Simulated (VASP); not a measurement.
**In2Se3: single point with PBEsol**

In2Se3, a sheet with vacuum:

```
Se In
1.0
     4.02814    0.00000    0.00000
    -2.01407    3.48848    0.00000
     0.00000    0.00000   22.74104
Se In
3 2
Direct
  0.33333 0.66667 0.35179
  0.66667 0.33333 0.51656
  0.33333 0.66667 0.64821
  0.66667 0.33333 0.40632
  0.00000 0.00000 0.59054
```

```json
{
 "Program": "VASP 6.6.1",
 "Task": "single point",
 "Functional": "PBEsol",
 "Potentials or basis": "VASP PAW PBE potentials, release 64 (Se, In_d)",
 "Cutoff": "400 eV",
 "k mesh": "12 × 12 × 1",
 "Occupations": "gaussian, width 0.03 eV",
 "Spin": "no spin polarisation",
 "Dipole correction": "yes",
 "Further INCAR settings": "ALGO = Normal; EDIFF = 1e-06; NBANDS = 30; NELMDL = -8"
}
```

| Item | Value |
| --- | --- |
| Largest force | 0.176 eV/Å |
| Band gap on the k mesh | 0.80 eV (least direct gap 0.90 eV) |

Forces in eV/Å, atoms in the order of the input:
```
Se   0.000  0.000 -0.054
Se   0.000  0.000  0.176
Se   0.000  0.000  0.001
In   0.000  0.000 -0.011
In   0.000  0.000 -0.113
```

Levels at points of the mesh, in eV from the valence-band top:
| k point | band 18 | band 19 | band 20 | band 21 | band 22 | band 23 | band 24 | band 25 | band 26 | band 27 |
| --- | --- | --- | --- | --- | --- | --- | --- | --- | --- | --- |
| (0.00, 0.00, 0.00) | -1.07 | -0.37 | -0.37 | -0.10 | -0.10 | 0.80 | 2.00 | 3.49 | 4.72 | 4.81 |
| (0.50, 0.00, 0.00) | -2.46 | -2.01 | -1.78 | -0.77 | -0.18 | 1.51 | 1.91 | 2.83 | 4.55 | 5.51 |

It took 3.9 min on 1 thread of Intel(R) Xeon(R) Platinum 8259CL CPU @ 2.50GHz (Skylake/Cascade Lake), with other jobs on the host, peak memory 0.4 GiB.

Caveat: the PAW data sets were made with another functional, which shifts forces and pressure a little; spin-orbit coupling is left out, which moves the levels of the heavy elements.
